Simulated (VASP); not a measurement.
# ZnO (P6_3mc) in VASP: a series of runs, part 2 of 2

VASP 6.6.1.

## Step 3: Single point, PBE

INCAR

```
SYSTEM = ZnO
ALGO = Normal
EDIFF = 1E-6
ENCUT = 1340
GGA = PE
GGA_COMPAT = .False.
ISIF = 2
ISMEAR = 0
LASPH = .True.
LCHARG = .True.
LELF = .True.
LREAL = .False.
LVHAR = .True.
LWAVE = .False.
NBANDS = 26
NELM = 120
PREC = Accurate
SIGMA = 0.020999999999999998
```

KPOINTS

```
k-points
0
Gamma
  9 9 5
  0 0 0
```

POSCAR

```
ZnO
1.0
    3.2493080000      0.0000000000      0.0000000000
   -1.6246540000      2.8139832727      0.0000000000
    0.0000000000      0.0000000000      5.2057090000
Zn O
2 2
Direct
    0.6666666667      0.3333333333      0.0000000000
    0.3333333333      0.6666666667      0.5000000000
    0.3333333333      0.6666666667      0.8790100000
    0.6666666667      0.3333333333      0.3790100000
```

Potentials or basis: VASP PAW PBE potentials, release 64 (Zn, O_h).

Run with:

```bash
$ cat potpaw_PBE.64/Zn/POTCAR potpaw_PBE.64/O_h/POTCAR > POTCAR
$ mpirun -np 1 vasp_std > vasp.out
```

OUTCAR:

```text
SYSTEM = ZnO
   EDIFF = 1E-6
   ENCUT = 1340
   GGA = PE
   ISIF = 2
   ISMEAR = 0
   LASPH = .True.
   LREAL = .False.
   NELM = 120
   PREC = Accurate

 ion  position               nearest neighbor table
   1  0.667  0.333  0.000-   4 1.97   3 1.98   3 1.98   3 1.98
   2  0.333  0.667  0.500-   3 1.97   4 1.98   4 1.98   4 1.98
   3  0.333  0.667  0.879-   2 1.97   1 1.98   1 1.98   1 1.98
   4  0.667  0.333  0.379-   1 1.97   2 1.98   2 1.98   2 1.98

  LATTYP: Found a hexagonal cell.
 ALAT       =     3.2493080000
 C/A-ratio  =     1.6020977390

  Lattice vectors:

 A1 = (   3.2493080000,   0.0000000000,   0.0000000000)
 A2 = (  -1.6246540000,   2.8139832727,   0.0000000000)
 A3 = (   0.0000000000,   0.0000000000,   5.2057090000)

Analysis of symmetry for initial positions (statically):
=====================================================================
 Subroutine PRICEL returns:
 Original cell was already a primitive cell.

 Routine SETGRP: Setting up the symmetry group for a
 hexagonal supercell.
[... 170 lines left out ...]
  free energy    TOTEN  =       -17.83716429 eV

  energy without entropy =      -17.83716429  energy(sigma->0) =      -17.83716429

 E-fermi :   1.6318     XC(G=0): -10.9144

 val. band max:        1.5214896740   @ k =   0.0000   0.0000   0.0000
 cond. band min:       2.3138217275   @ k =   0.0000   0.0000   0.0000
 fundamental gap:      0.7923320535
 Fermi energy:         1.6318036609

 k-point     1 :       0.0000    0.0000    0.0000
  band No.  band energies     occupation
      1     -16.5644      2.00000
      2     -15.8333      2.00000
      3      -4.1652      2.00000
      4      -4.1652      2.00000
      5      -4.1257      2.00000
      6      -4.1041      2.00000
[... 685 lines left out ...]
     25      15.0749      0.00000
     26      16.1102      0.00000

 [... further k-points ...]

------------------------ aborting loop because EDIFF is reached ----------------------------------------

  FORCE on cell =-STRESS in cart. coord.  units (eV):
  Direction    XX          YY          ZZ          XY          YZ          ZX
  --------------------------------------------------------------------------------------
  -------------------------------------------------------------------------------------
  Total        1.5578210      1.5578210      2.0754914      0.0000000      0.0000000      0.0000000
  in kB       52.4367597     52.4367597     69.8617158      0.0000000      0.0000000      0.0000000
  external PRESSURE =      58.2450784 kB  Pullay stress =       0.0000000 kB

 VOLUME and BASIS-vectors are now :
 -----------------------------------------------------------------------------
  energy-cutoff  :     1340.00
  volume of cell :       47.60
      direct lattice vectors                 reciprocal lattice vectors
     3.249308000  0.000000000  0.000000000     0.307757836  0.177684070  0.000000000
    -1.624654000  2.813983273  0.000000000     0.000000000  0.355368139  0.000000000
     0.000000000  0.000000000  5.205709000     0.000000000  0.000000000  0.192096792

 POSITION                                       TOTAL-FORCE (eV/Angst)
 -----------------------------------------------------------------------------------
      1.62465      0.93799      0.00000         0.000000      0.000000     -0.073507
     -0.00000      1.87599      2.60285         0.000000     -0.000000     -0.073507
     -0.00000      1.87599      4.57587        -0.000000      0.000000      0.073507
      1.62465      0.93799      1.97302         0.000000      0.000000      0.073507
 -----------------------------------------------------------------------------------
    total drift:                                0.000000     -0.000000     -0.000049

  FREE ENERGIE OF THE ION-ELECTRON SYSTEM (eV)
  ---------------------------------------------------
  free  energy   TOTEN  =       -17.8371642909 eV

  energy  without entropy=      -17.8371642909  energy(sigma->0) =      -17.83716429
```

OSZICAR:

```text
N       E                     dE             d eps       ncg     rms          rms(c)
DAV:   1     0.443539344659E+03    0.44354E+03   -0.31250E+04  1896   0.378E+03
DAV:   2     0.582545517307E+02   -0.38528E+03   -0.36252E+03  1920   0.665E+02
DAV:   3    -0.166796368809E+02   -0.74934E+02   -0.71340E+02  2206   0.217E+02
DAV:   4    -0.210116921448E+02   -0.43321E+01   -0.42892E+01  2074   0.573E+01
DAV:   5    -0.210562130172E+02   -0.44521E-01   -0.44481E-01  2108   0.584E+00    0.149E+01
DAV:   6    -0.176429978778E+02    0.34132E+01   -0.60231E+00  3076   0.609E+01    0.891E+00
DAV:   7    -0.178844807367E+02   -0.24148E+00   -0.31784E+00  2144   0.172E+01    0.549E+00
DAV:   8    -0.178836774712E+02    0.80327E-03   -0.54445E-01  2550   0.729E+00    0.186E+00
DAV:   9    -0.178352367648E+02    0.48441E-01   -0.98745E-02  2654   0.593E+00    0.450E-01
DAV:  10    -0.178369498248E+02   -0.17131E-02   -0.43763E-02  1896   0.174E+00    0.118E-01
DAV:  11    -0.178371866944E+02   -0.23687E-03   -0.17135E-03  2260   0.884E-01    0.474E-02
DAV:  12    -0.178371533821E+02    0.33312E-04   -0.36887E-04  2274   0.583E-01    0.992E-03
DAV:  13    -0.178371695657E+02   -0.16184E-04   -0.55141E-05  1958   0.641E-02    0.226E-02
DAV:  14    -0.178371644525E+02    0.51133E-05   -0.11112E-05  2150   0.332E-02    0.445E-03
DAV:  15    -0.178371642909E+02    0.16153E-06   -0.15123E-06  1594   0.110E-02
   1 F= -.17837164E+02 E0= -.17837164E+02  d E =-.606815E-16
```

Run time: 1.9 min. Hardware: 1 thread of Intel Xeon Platinum 8488C (Sapphire Rapids), shared host; peak memory 0.4 GiB.

Results:

```
Free energy            : -17.8372 eV
Pressure               : 5.8 GPa
Largest force          : 0.074 eV/Å
Band gap on the k mesh : 0.79 eV
```

Forces in eV/Å, atoms in the order of the input:
```
Zn   0.000  0.000 -0.074
Zn   0.000  0.000 -0.074
O    0.000  0.000  0.074
O    0.000  0.000  0.074
```

Levels at points of the mesh, in eV from the valence-band top:
```csv
k point,band 15,band 16,band 17,band 18,band 19,band 20,band 21,band 22
"(0.00, 0.00, 0.00)",-0.81,-0.07,0.00,0.00,0.79,5.21,8.26,12.85
```

Caveat: the cell stands under pressure; semilocal functionals underestimate gaps, and a narrow one can read as zero.

## Step 4: Single point, revPBE+D4

This run uses another cell than the first one, of 11.66 Å³/atom.

INCAR

```
SYSTEM = ZnO
PREC = Accurate
ENCUT = 1340
EDIFF = 1E-6
ISMEAR = -1
SIGMA = 0.05
LREAL = .False.
LASPH = .True.
NELM = 120
ALGO = Normal
ISIF = 2
LWAVE = .False.
LCHARG = .True.
GGA = RE
IVDW = 13
LELF = .True.
LVHAR = .True.
NBANDS = 26
GGA_COMPAT = .False.
```

KPOINTS

```
regular mesh
0
Gamma
  9 9 5
  0 0 0
```

POSCAR

```
ZnO
1.0
    3.2274999067      0.0000000000      0.0000000000
   -1.6137499533      2.7950969099      0.0000000000
    0.0000000000      0.0000000000      5.1707703030
Zn O
2 2
Direct
    0.6666666667      0.3333333333      0.0000000000
    0.3333333333      0.6666666667      0.5000000000
    0.3333333333      0.6666666667      0.8790100000
    0.6666666667      0.3333333333      0.3790100000
```

Potentials or basis: VASP PAW PBE potentials, release 64 (Zn, O_h).

Run with:

```bash
$ cat potpaw_PBE.64/Zn/POTCAR potpaw_PBE.64/O_h/POTCAR > POTCAR
$ mpirun -np 1 vasp_std > vasp.out
```

OUTCAR:

```text
SYSTEM = ZnO
   PREC = Accurate
   ENCUT = 1340
   EDIFF = 1E-6
   ISMEAR = -1
   LREAL = .False.
   LASPH = .True.
   NELM = 120
   ISIF = 2
   GGA = RE
   IVDW = 13

 ion  position               nearest neighbor table
   1  0.667  0.333  0.000-   4 1.96   3 1.97   3 1.97   3 1.97
   2  0.333  0.667  0.500-   3 1.96   4 1.97   4 1.97   4 1.97
   3  0.333  0.667  0.879-   2 1.96   1 1.97   1 1.97   1 1.97
   4  0.667  0.333  0.379-   1 1.96   2 1.97   2 1.97   2 1.97

  LATTYP: Found a hexagonal cell.
 ALAT       =     3.2274999067
 C/A-ratio  =     1.6020977390

  Lattice vectors:

 A1 = (   3.2274999067,   0.0000000000,   0.0000000000)
 A2 = (  -1.6137499533,   2.7950969099,   0.0000000000)
 A3 = (   0.0000000000,   0.0000000000,   5.1707703030)

Analysis of symmetry for initial positions (statically):
=====================================================================
 Subroutine PRICEL returns:
 Original cell was already a primitive cell.

 Routine SETGRP: Setting up the symmetry group for a
 hexagonal supercell.

 Subroutine GETGRP returns: Found 12 space group operations
 (whereof  6 operations were pure point group operations)
 out of a pool of 24 trial point group operations.

The static configuration has the point symmetry C_3v.
 The point group associated with its full space group is C_6v.

Analysis of symmetry for dynamics (positions and initial velocities):
=====================================================================
 Subroutine PRICEL returns:
 Original cell was already a primitive cell.

 Routine SETGRP: Setting up the symmetry group for a
 hexagonal supercell.

 Subroutine GETGRP returns: Found 12 space group operations
 (whereof  6 operations were pure point group operations)
 out of a pool of 24 trial point group operations.

The dynamic configuration has the point symmetry C_3v.
 The point group associated with its full space group is C_6v.

[... 120 lines left out ...]
   IMIX   =      4    mixing-type and parameters
     AMIX     =   0.40;   BMIX     =  1.00
     AMIX_MAG =   1.60;   BMIX_MAG =  1.00
  volume/ion in A,a.u.               =      11.66        78.70
  Fermi-wavevector in a.u.,A,eV,Ry     =   1.501653  2.837712 30.680611  2.254961
  Thomas-Fermi vector in A             =   2.612996
   LORBIT       =      0    0 simple, 1 ext, 2 COOP (PROOUT), +10 PAW based schemes
   GGA     = RE    functional components
   LHFCALC =     F    Hartree Fock is set to
   AEXX    =    0.0000 exact exchange contribution
   IVDW    =    13    specifies the selected vdW correction
   LEPSILON=     F    determine dielectric tensor
   LRPA    =     F    only Hartree local field effects (RPA)
 non-spin polarized calculation
  energy-cutoff  :     1340.00
  volume of cell :       46.65
 maximum number of plane-waves:      5219
 NGX is ok and might be reduce to    40

 number of electron      35.9999998 magnetization

 Free energy of the ion-electron system (eV)
  ---------------------------------------------------
  ext. energy  EPLUGINS =         0.00000000
  ---------------------------------------------------
  free energy    TOTEN  =       -16.42584992 eV

  energy without entropy =      -16.42584829  energy(sigma->0) =      -16.42584911

 E-fermi :   2.3280     XC(G=0): -10.8358

 val. band max:        1.8460734205   @ k =   0.0000   0.0000   0.0000
 cond. band min:       2.7315231932   @ k =   0.0000   0.0000   0.0000
 fundamental gap:      0.8854497726
 Fermi energy:         2.3280416239

 k-point     1 :       0.0000    0.0000    0.0000
  band No.  band energies     occupation
      1     -16.4701      2.00000
      2     -15.7194      2.00000
      3      -3.9303      2.00000
      4      -3.9303      2.00000
      5      -3.9143      2.00000
      6      -3.8876      2.00000
[... 685 lines left out ...]
     25      15.5893      0.00000
     26      16.6978      0.00000

 [... further k-points ...]

------------------------ aborting loop because EDIFF is reached ----------------------------------------

  DFT-D4 for vdW energy calculation

  Edisp (eV):   -1.89507

  FORCE on cell =-STRESS in cart. coord.  units (eV):
  Direction    XX          YY          ZZ          XY          YZ          ZX
  --------------------------------------------------------------------------------------
  -------------------------------------------------------------------------------------
  Total       1.26650     1.26650     1.82740     0.00000     0.00000     0.00000
  in kB      43.50096    43.50096    62.76637     0.00000     0.00000     0.00000
  external pressure =       49.92 kB  Pullay stress =        0.00 kB

 VOLUME and BASIS-vectors are now :
 -----------------------------------------------------------------------------
  energy-cutoff  :     1340.00
  volume of cell :       46.65
      direct lattice vectors                 reciprocal lattice vectors
     3.227499907  0.000000000  0.000000000     0.309837344  0.178884674  0.000000000
    -1.613749953  2.795096910  0.000000000     0.000000000  0.357769348  0.000000000
     0.000000000  0.000000000  5.170770303     0.000000000  0.000000000  0.193394783

 POSITION                                       TOTAL-FORCE (eV/Angst)
 -----------------------------------------------------------------------------------
      1.61375      0.93170      0.00000        -0.000000      0.000000     -0.077351
     -0.00000      1.86340      2.58539        -0.000000     -0.000000     -0.077351
     -0.00000      1.86340      4.54516         0.000000      0.000000      0.077351
      1.61375      0.93170      1.95977         0.000000     -0.000000      0.077351
 -----------------------------------------------------------------------------------
    total drift:                                0.000000     -0.000000     -0.000251

  FREE ENERGIE OF THE ION-ELECTRON SYSTEM (eV)
  ---------------------------------------------------
  free  energy   TOTEN  =       -18.3209216421 eV

  energy  without entropy=      -18.3209200197  energy(sigma->0) =      -18.32092083
```

stdout:

```text
POSCAR found type information on POSCAR ZnO
 POSCAR found :  2 types and       4 ions
 scaLAPACK will be used
 -----------------------------------------------------------------------------
|                                                                             |
|                                                                             |
|     You enforced a specific xc type in the INCAR file but a different       |
|     I HOPE YOU KNOW WHAT YOU ARE DOING!                                     |
|                                                                             |
 -----------------------------------------------------------------------------

 LDA part: xc-table for (Slater+PW92), standard interpolation
 POSCAR, INCAR and KPOINTS ok, starting setup
 FFT: planning ... GRIDC
 FFT: planning ... GRID_SOFT
 FFT: planning ... GRID
 WAVECAR not read
 entering main loop
```

Wall time 3.4 min (1 thread of Intel Xeon Platinum 8488C (Sapphire Rapids), shared host); peak memory 0.4 GiB.

What came out:

| Item | Value |
| --- | --- |
| Free energy | -18.3209 eV |
| Pressure | 5.0 GPa |
| Largest force | 0.077 eV/Å |
| Band gap on the k mesh | 0.89 eV |
| Dispersion energy per atom | -0.474 eV |

Forces in eV/Å, atoms in the order of the input:
```
Zn   0.000  0.000 -0.077
Zn   0.000  0.000 -0.077
O    0.000  0.000  0.077
O    0.000  0.000  0.077
```

Caveat: the cell stands under pressure; the PAW data sets were made with another functional, which shifts forces and pressure a little.

## Step 5: Single point, PBEsol+D3(BJ)

This run uses another cell than the first one, of 11.42 Å³/atom.

INCAR

```
ALGO = Normal
EDIFF = 1E-6
ENCUT = 1340
GGA = PS
GGA_COMPAT = F
ISIF = 2
ISMEAR = -1
IVDW = 12
LASPH = T
LCHARG = T
LELF = T
LREAL = F
LVHAR = T
LWAVE = F
NBANDS = 26
NELM = 120
PREC = Accurate
SIGMA = 0.05
```

KPOINTS

```
k-points
0
Gamma
  9 9 5
```

POSCAR

```
ZnO
1.0
    3.2053930491      0.0000000000      0.0000000000
   -1.6026965246      2.7759518096      0.0000000000
    0.0000000000      0.0000000000      5.1353529565
Zn O
2 2
Direct
    0.6666666667      0.3333333333      0.0000000000
    0.3333333333      0.6666666667      0.5000000000
    0.3333333333      0.6666666667      0.8790100000
    0.6666666667      0.3333333333      0.3790100000
```

Run with:

```bash
$ cat potpaw_PBE.64/Zn/POTCAR potpaw_PBE.64/O_h/POTCAR > POTCAR
$ mpirun -np 1 vasp_std > vasp.out
```

It took 1.9 min on 1 thread of AMD EPYC 9R45 (Zen 5), shared host; peak memory 0.37 GiB.

Results (log left out):

```yaml
Free_energy: -20.1540 eV
Pressure: 3.0 GPa
Largest_force: 0.080 eV/Å
Band_gap_on_the_k_mesh: 0.75 eV
Dispersion_energy_per_atom: -0.191 eV
```

Forces in eV/Å, atoms in the order of the input:
```
Zn   0.000  0.000 -0.080
Zn   0.000  0.000 -0.080
O    0.000  0.000  0.080
O    0.000  0.000  0.080
```

Stress tensor (GPa, compression positive):
```
2.35 0.00 0.00
0.00 2.35 0.00
0.00 0.00 4.27
```

Levels at points of the mesh, in eV from the valence-band top:
| k point | band 16 | band 17 | band 18 | band 19 | band 20 | band 21 |
| --- | --- | --- | --- | --- | --- | --- |
| (0.00, 0.00, 0.00) | -0.09 | 0.00 | 0.00 | 0.75 | 5.25 | 8.28 |

Caveat: semilocal functionals underestimate gaps, and a narrow one can read as zero; the PAW data sets were made with another functional, which shifts forces and pressure a little. Expect the measured gap to be larger: semilocal functionals such as PBEsol lack the derivative discontinuity.

## Step 6: The runs side by side

```csv
level,cell,smearing,gap on the mesh (eV),pressure (GPa),largest force (eV/Å)
PBE,"a = 3.249, b = 3.249, c = 5.206 Å, angles 90.0, 90.0, 120.0°, 4 atoms",gaussian 0.024 eV,0.79,5.8,0.07
PBE,"a = 3.249, b = 3.249, c = 5.206 Å, angles 90.0, 90.0, 120.0°, 4 atoms",gaussian 0.021 eV,0.79,5.8,0.07
revPBE+D4,"a = 3.227, b = 3.227, c = 5.171 Å, angles 90.0, 90.0, 120.0°, 4 atoms",fermi-dirac 0.05 eV,0.89,5.0,0.08
PBEsol+D3(BJ),"a = 3.205, b = 3.205, c = 5.135 Å, angles 90.0, 90.0, 120.0°, 4 atoms",fermi-dirac 0.05 eV,0.75,3.0,0.08
```

Alike in all rows: task single point; potentials or basis VASP PAW PBE potentials, release 64 (Zn, O_h); no spin polarisation; k mesh 9 × 9 × 5; cutoff (eV) 1340.

Caveats: the cell stands under pressure (at least some runs); semilocal functionals underestimate gaps, and a narrow one can read as zero (at least some runs); the PAW data sets were made with another functional, which shifts forces and pressure a little (at least some runs).

Total energies depend on the potentials used, so only differences within one code and one set of settings carry meaning.
